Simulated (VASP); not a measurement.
## O: single point with PBE

O:

```
O
1.0
     7.21765    0.00000    0.00000
     0.00000    7.21765    0.00000
     0.00000    0.00000    7.21765
O
16
Cartesian
  2.7632 2.2810 3.2038
  2.3464 2.0247 2.0881
  3.4526 6.5116 0.4710
  4.2235 5.5679 0.4556
  0.5845 4.8506 1.6366
  0.2763 5.3545 0.5712
  7.4771 7.0667 4.1652
  6.3523 6.7195 4.4817
  6.2671 1.1922 1.2272
  5.7894 2.1754 1.7735
  3.2494 5.7528 4.6947
  3.2988 5.9517 3.4908
  4.0499 2.4977 6.0897
  2.8506 2.5276 6.3084
  -0.1766 2.7763 5.6459
  0.1022 3.5948 4.7891
```

- Program: VASP 6.6.1
- Task: single point
- Functional: PBE
- Potentials or basis: VASP PAW PBE potentials, release 64 (O_h)
- Cutoff: 1000 eV
- k mesh: 1 × 1 × 1
- Occupations: fermi-dirac, width 0.02 eV
- Spin: collinear spin, ferromagnetic start
- Starting moments: [1.0, 1.0, 1.0, 1.0, 1.0, 1.0, 1.0, 1.0, 1.0, 1.0, 1.0, 1.0, 1.0, 1.0, 1.0, 1.0] μB
- Dipole correction: no
- Further INCAR settings: LREAL = Auto; ALGO = Normal; EDIFF = 1e-06; NBANDS = 66

The pressure is 0.1 GPa, the largest force is 0.234 eV/Å and the net moment is 16.00 μB per cell. The site moments are O +0.62 μB and the valence electrons inside the program's atomic spheres are O 3.31, 3.30 (each value once).

Forces in eV/Å, atoms in the order of the input:
```
O    0.002  0.000  0.016
O   -0.008 -0.002 -0.021
O   -0.007  0.011  0.001
O    0.013 -0.017 -0.002
O    0.010 -0.013  0.036
O   -0.008  0.022 -0.043
O   -0.027 -0.009  0.008
O    0.022  0.019  0.005
O   -0.089  0.181  0.102
O    0.093 -0.189 -0.103
O    0.012  0.021 -0.174
O   -0.008 -0.025  0.174
O   -0.023 -0.004  0.017
O    0.021 -0.003 -0.011
O   -0.008 -0.056  0.059
O    0.005  0.062 -0.064
```

Stress tensor (GPa, compression positive):
```
 0.17  0.02  0.05
 0.02  0.04 -0.04
 0.05 -0.04  0.18
```

Levels at points of the mesh, in eV from the Fermi level:
Spin up:
```
           k point  band 54  band 55  band 56  band 57  band 58  band 59
(0.00, 0.00, 0.00)    -0.56    -0.52    -0.49     5.69     6.85     7.26
```
Spin down:
| k point | band 36 | band 37 | band 38 | band 39 | band 40 | band 41 | band 42 | band 43 | band 44 | band 45 |
| --- | --- | --- | --- | --- | --- | --- | --- | --- | --- | --- |
| (0.00, 0.00, 0.00) | -5.20 | -5.19 | -5.15 | -5.12 | -5.10 | 1.34 | 1.47 | 1.50 | 1.52 | 1.56 |

Run time: 3.1 min on 1 thread of Intel(R) Xeon(R) Platinum 8259CL CPU @ 2.50GHz (Skylake/Cascade Lake), with other jobs on the host, peak memory 1.2 GiB.

Caveat: the k points lie up to 0.87 Å⁻¹ apart, too coarse for converged energies, forces and pressures.
